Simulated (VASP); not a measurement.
# NiC6 (P1) in VASP: single point with PBE

Aim: the single point of NiC6 with PBE.

All numbers are computed with VASP 6.6.1; they aren't measurements. Logs are shortened: lines on timing, memory, paths and dates and some standing lists are left out, and cuts for length are marked.

### 1 The cell of the first run

The typed cell holds 7 atoms: a = 3.742 Å, b = 3.765 Å, c = 4.584 Å, α = 93.62°, β = 112.98°, γ = 99.41°.

### 2 Single point, PBE

Input file INCAR:

```
SYSTEM = NiC6
PREC     = Accurate       ! precision mode
ENCUT    = 700            ! plane-wave cutoff, eV
EDIFF    = 1E-6           ! SCF threshold, eV
ISMEAR   = 0              ! smearing method
SIGMA    = 0.1            ! smearing width, eV
LREAL    = .False.        ! projectors in reciprocal space
LASPH    = .True.         ! aspherical terms in the spheres
NELM     = 120            ! most SCF steps
ALGO     = Normal         ! electronic algorithm
ISIF     = 2              ! what is computed and relaxed
LWAVE    = .False.        ! write WAVECAR
LCHARG   = .False.        ! write CHGCAR
GGA      = PE             ! functional
NBANDS   = 30             ! bands
GGA_COMPAT= .False.
```

Input file KPOINTS:

```
Automatic mesh
0
Gamma
  6 6 4
  0 0 0
```

Input file POSCAR:

```
NiC6
1.0
    3.7374450722     -0.0076144747     -0.1753800821
   -0.6088986600      3.7156987703     -0.0006180100
   -1.5930099174     -0.5538143207      4.2624922168
Ni C
1 6
Direct
    0.7353229739      0.0659149595      0.9701998759
    0.5211112043      0.5004450813      0.9174346077
    0.4536173011      0.7946930195      0.4382976089
    0.5329688261      0.1754379797      0.4999097871
    0.8328564578      0.3524124415      0.3787539014
    0.2886838400      0.4584609317      0.5605487021
    0.6354393969      0.6526355866      0.2348555168
```

Potentials or basis: VASP PAW PBE potentials, release 64 (Ni_sv_GW, C).

Launch:

```
cat potpaw_PBE.64/Ni_sv_GW/POTCAR potpaw_PBE.64/C/POTCAR > POTCAR
mpirun -np 1 vasp_std > vasp.out
```

OUTCAR:

```text
SYSTEM = NiC6
   PREC = Accurate
   ENCUT = 700
   EDIFF = 1E-6
   ISMEAR = 0
   LREAL = .False.
   LASPH = .True.
   NELM = 120
   ISIF = 2
   GGA = PE

 ion  position               nearest neighbor table
   1  0.735  0.066  0.970-   2 1.92   5 1.97   4 2.08   7 2.11   2 2.11   3 2.33
   2  0.521  0.500  0.917-   7 1.40   6 1.51   1 1.92   1 2.11
   3  0.454  0.795  0.438-   4 1.40   7 1.47   6 1.55   1 2.33
   4  0.533  0.175  0.500-   3 1.40   5 1.52   6 1.59   1 2.08
   5  0.833  0.352  0.379-   7 1.50   4 1.52   6 1.55   1 1.97
   6  0.289  0.458  0.561-   2 1.51   5 1.55   3 1.55   4 1.59
   7  0.635  0.653  0.235-   2 1.40   3 1.47   5 1.50   1 2.11

  LATTYP: Found a triclinic cell.
 ALAT       =     5.7257582154
 B/A-ratio  =     0.6576000688
 C/A-ratio  =     1.2151227741
 COS(alpha) =     0.0463205728
 COS(beta)  =     0.5499889861
 COS(gamma) =     0.7644656005

  Lattice vectors:

 A1 = (   4.3463437322,  -3.7233132450,  -0.1747620721)
 A2 = (   0.6088986600,  -3.7156987703,   0.0006180100)
 A3 = (   5.3304549896,   0.5461998460,  -4.4378722989)

Analysis of symmetry for initial positions (statically):
=====================================================================
 Subroutine PRICEL returns:
 Original cell was already a primitive cell.

 Routine SETGRP: Setting up the symmetry group for a
 triclinic supercell.

 Subroutine GETGRP returns: Found  1 space group operations
 (whereof  1 operations were pure point group operations)
 out of a pool of  2 trial point group operations.

The static configuration has the point symmetry C_1 .

Analysis of symmetry for dynamics (positions and initial velocities):
=====================================================================
 Subroutine PRICEL returns:
 Original cell was already a primitive cell.

 Routine SETGRP: Setting up the symmetry group for a
 triclinic supercell.

 Subroutine GETGRP returns: Found  1 space group operations
 (whereof  1 operations were pure point group operations)
 out of a pool of  2 trial point group operations.

The dynamic configuration has the point symmetry C_1 .

 Subroutine INISYM returns: Found  1 space group operations
 (whereof  1 operations are pure point group operations),
 and found     1 'primitive' translations

----------------------------------------------------------------------------------------

                                     Primitive cell

  volume of cell :      58.0759

  direct lattice vectors                    reciprocal lattice vectors
     3.737445072 -0.007614475 -0.175380082     0.272708665  0.044707208  0.107727376
    -0.608898660  3.715698770 -0.000618010     0.002231299  0.269499992  0.035849317
    -1.593009917 -0.553814321  4.262492217     0.011220911  0.001878551  0.239042170

  length of vectors
     3.741565424  3.765258997  4.584019066     0.296604009  0.271883060  0.239312760

  position of ions in fractional coordinates (direct lattice)
     0.735322974  0.065914959  0.970199876
     0.521111204  0.500445081  0.917434608
     0.453617301  0.794693020  0.438297609
     0.532968826  0.175437980  0.499909787
     0.832856458  0.352412442  0.378753901
     0.288683840  0.458460932  0.560548702
     0.635439397  0.652635587  0.234855517

  ion indices of the primitive-cell ions
   primitive index   ion index
                 1           1
                 2           2
                 3           3
                 4           4
                 5           5
                 6           6
                 7           7

----------------------------------------------------------------------------------------

 KPOINTS: Automatic mesh

Automatic generation of k-mesh.
 Grid dimensions read from file:
 generate k-points for:    6    6    4

 Generating k-lattice:

  Cartesian coordinates                     Fractional coordinates (reciprocal lattice)
     0.045451444  0.007451201  0.017954563     0.166666667  0.000000000  0.000000000
     0.000371883  0.044916665  0.005974886     0.000000000  0.166666667 -0.000000000
     0.002805228  0.000469638  0.059760543     0.000000000 -0.000000000  0.250000000

  Length of vectors
     0.049434001  0.045313843  0.059828190

  Shift w.r.t. Gamma in fractional coordinates (k-lattice)
     0.000000000  0.000000000  0.000000000

 Subroutine IBZKPT returns following result:
 ===========================================

 Found     76 irreducible k-points:

 Following reciprocal coordinates:
            Coordinates               Weight
  0.000000  0.000000  0.000000      1.000000
  0.166667  0.000000 -0.000000      2.000000
  0.333333 -0.000000  0.000000      2.000000
  0.500000  0.000000  0.000000      1.000000
  0.000000  0.166667  0.000000      2.000000
  0.166667  0.166667  0.000000      2.000000
[... 16 lines left out ...]
  0.333333 -0.000000  0.250000      2.000000
  0.500000  0.000000  0.250000      2.000000
 [... further k-points ...]
   k-points           NKPTS =     76   k-points in BZ     NKDIM =     76   number of bands    NBANDS=     30
   number of dos      NEDOS =    301   number of ions     NIONS =      7
   total plane-waves  NPLWV =  40960
   dimension x,y,z NGX =    32 NGY =   32 NGZ =   40
   dimension x,y,z NGXF=    64 NGYF=   64 NGZF=   80
   ions per type =               1   6
   NGX,Y,Z   is equivalent  to a cutoff of  14.22, 14.13, 14.51 a.u.
   NGXF,Y,Z  is equivalent  to a cutoff of  28.44, 28.26, 29.01 a.u.
 SYSTEM =  NiC6
   PREC   = accura    normal or accurate (medium, high low for compatibility)
   ISTART =      0    job   : 0-new  1-cont  2-samecut
   ICHARG =      2    charge: 1-file 2-atom 10-const
   ISPIN  =      1    spin polarized calculation?
   LNONCOLLINEAR =      F non collinear calculations
   LSORBIT =      F    spin-orbit coupling
   LASPH  =      T    aspherical Exc in radial PAW
   ENCUT  =  700.0 eV  51.45 Ry    7.17 a.u.   8.07  8.12  9.89*2*pi/ulx,y,z
   NELM   =    120;   NELMIN=  2; NELMDL= -5     # of ELM steps
   EDIFF  = 0.1E-05   stopping-criterion for ELM
   LREAL  =      F    real-space projection
[... 7 lines left out ...]
   TEBEG  =    0.0;   TEEND  =   0.0 temperature during run
   PSTRESS=    0.0 pullay stress
   NELECT =      42.0000    total number of electrons
   NUPDOWN=      -1.0000    fix difference up-down
   EMIN   =  10.00;   EMAX   =-10.00  energy-range for DOS
   EFERMI =   0.00;   METHOD = LEGACY
   ISMEAR =     0;   SIGMA  =   0.10  broadening in eV -4-tet -1-fermi 0-gaus
   EFERMI_NEDOS =   21; number of points for ismear=-14 and -15
   IALGO  =     38    algorithm
   IMIX   =      4    mixing-type and parameters
     AMIX     =   0.40;   BMIX     =  1.00
     AMIX_MAG =   1.60;   BMIX_MAG =  1.00
  volume/ion in A,a.u.               =       8.30        55.99
  Fermi-wavevector in a.u.,A,eV,Ry     =   1.469465  2.776887 29.379445  2.159328
  Thomas-Fermi vector in A             =   2.584839
   LORBIT       =      0    0 simple, 1 ext, 2 COOP (PROOUT), +10 PAW based schemes
   GGA     = PE    functional components
   LHFCALC =     F    Hartree Fock is set to
   AEXX    =    0.0000 exact exchange contribution
   IVDW    =     0    specifies the selected vdW correction
   LEPSILON=     F    determine dielectric tensor
   LRPA    =     F    only Hartree local field effects (RPA)
 non-spin polarized calculation
 Gauss-broadening in eV      SIGMA  =   0.10
  energy-cutoff  :      700.00
  volume of cell :       58.08
 maximum number of plane-waves:      2462
   NGX = 17   NGY = 17   NGZ = 19

 number of electron      42.0000007 magnetization

 Free energy of the ion-electron system (eV)
  ---------------------------------------------------
  ext. energy  EPLUGINS =         0.00000000
  ---------------------------------------------------
  free energy    TOTEN  =       -55.37148373 eV

  energy without entropy =      -55.37148373  energy(sigma->0) =      -55.37148373

 E-fermi :   6.9135     XC(G=0): -11.6449

 val. band max:        6.4685176213   @ k =   0.5000   0.0000   0.2500
 cond. band min:       7.3798349573   @ k =   0.0000   0.3333   0.2500
 fundamental gap:      0.9113173360
 Fermi energy:         6.9134505449

 k-point     1 :       0.0000    0.0000    0.0000
  band No.  band energies     occupation
      1     -96.6722      2.00000
      2     -57.4455      2.00000
      3     -57.3696      2.00000
      4     -56.4494      2.00000
      5     -13.2832      2.00000
      6      -8.0366      2.00000
[... 22 lines left out ...]
     29      15.8634      0.00000
     30      16.5206      0.00000

 k-point     2 :       0.1667    0.0000   -0.0000
  band No.  band energies     occupation
      1     -96.6722      2.00000
      2     -57.4455      2.00000
      3     -57.3697      2.00000
      4     -56.4496      2.00000
      5     -13.0979      2.00000
      6      -8.3115      2.00000
[... 22 lines left out ...]
     29      16.1043      0.00000
     30      16.7452      0.00000

 k-point     3 :       0.3333   -0.0000    0.0000
  band No.  band energies     occupation
      1     -96.6722      2.00000
      2     -57.4455      2.00000
      3     -57.3697      2.00000
      4     -56.4498      2.00000
      5     -12.6238      2.00000
      6      -9.1915      2.00000
[... 22 lines left out ...]
     29      16.3415      0.00000
     30      16.6277      0.00000

 k-point     4 :       0.5000    0.0000    0.0000
  band No.  band energies     occupation
      1     -96.6723      2.00000
      2     -57.4455      2.00000
      3     -57.3697      2.00000
      4     -56.4499      2.00000
      5     -12.2821      2.00000
      6      -9.7553      2.00000
[... 616 lines left out ...]
     29      16.2802      0.00000
     30      16.7363      0.00000

 k-point    23 :       0.3333   -0.0000    0.2500
  band No.  band energies     occupation
      1     -96.6722      2.00000
      2     -57.4455      2.00000
      3     -57.3697      2.00000
      4     -56.4498      2.00000
      5     -12.2907      2.00000
      6     -10.1592      2.00000
[... 22 lines left out ...]
     29      15.9512      0.00000
     30      16.6805      0.00000

 k-point    24 :       0.5000    0.0000    0.2500
  band No.  band energies     occupation
      1     -96.6722      2.00000
      2     -57.4455      2.00000
      3     -57.3697      2.00000
      4     -56.4499      2.00000
      5     -12.1041      2.00000
      6     -10.3271      2.00000
[... 22 lines left out ...]
     29      15.1020      0.00000
     30      16.9255      0.00000

 [... further k-points ...]

------------------------ aborting loop because EDIFF is reached ----------------------------------------

  FORCE on cell =-STRESS in cart. coord.  units (eV):
  Direction    XX          YY          ZZ          XY          YZ          ZX
  --------------------------------------------------------------------------------------
  -------------------------------------------------------------------------------------
  Total       -0.1501982     -0.0955204     -0.1125390     -0.0085150     -0.0038644     -0.0148953
  in kB       -4.1436161     -2.6351828     -3.1046863     -0.2349098     -0.1066102     -0.4109255
  external PRESSURE =      -3.2944951 kB  Pullay stress =       0.0000000 kB

 VOLUME and BASIS-vectors are now :
 -----------------------------------------------------------------------------
  energy-cutoff  :      700.00
  volume of cell :       58.08
      direct lattice vectors                 reciprocal lattice vectors
     3.737445072 -0.007614475 -0.175380082     0.272708665  0.044707208  0.107727376
    -0.608898660  3.715698770 -0.000618010     0.002231299  0.269499992  0.035849317
    -1.593009917 -0.553814321  4.262492217     0.011220911  0.001878551  0.239042170

 POSITION                                       TOTAL-FORCE (eV/Angst)
 -----------------------------------------------------------------------------------
      1.16256     -0.29799      4.00647         0.004041     -0.006927      0.001237
      0.18142      1.34745      3.81886         0.013483      0.007067     -0.029654
      0.51327      2.70665      1.78819        -0.001152     -0.017014      0.001871
      1.08876      0.37096      2.03728        -0.010736      0.028938     -0.006597
      2.29481      1.09336      1.46815         0.022675     -0.009234      0.018319
     -0.09318      1.39086      2.33842        -0.010482     -0.005938      0.009283
      1.60340      2.29009      0.88922        -0.017830      0.003109      0.005542
 -----------------------------------------------------------------------------------
    total drift:                               -0.001256     -0.000838     -0.001941

  FREE ENERGIE OF THE ION-ELECTRON SYSTEM (eV)
  ---------------------------------------------------
  free  energy   TOTEN  =       -55.3714837349 eV

  energy  without entropy=      -55.3714837349  energy(sigma->0) =      -55.37148373
```

It took 2.6 min on 1 thread of Intel Xeon Platinum 8559C (Emerald Rapids), shared host; peak memory 0.35 GiB.

Results:

- Free energy: -55.3715 eV
- Pressure: -0.3 GPa
- Largest force: 0.033 eV/Å
- Band gap on the k mesh: 0.91 eV (least direct gap 1.43 eV)

Forces on the atoms (eV/Å):
```
Ni   0.004 -0.007  0.001
C    0.013  0.007 -0.030
C   -0.001 -0.017  0.002
C   -0.011  0.029 -0.007
C    0.023 -0.009  0.018
C   -0.010 -0.006  0.009
C   -0.018  0.003  0.006
```

A k mesh can miss the band edges. Spin polarisation is off, so any magnetic state and its effect on volume and gap are missing.
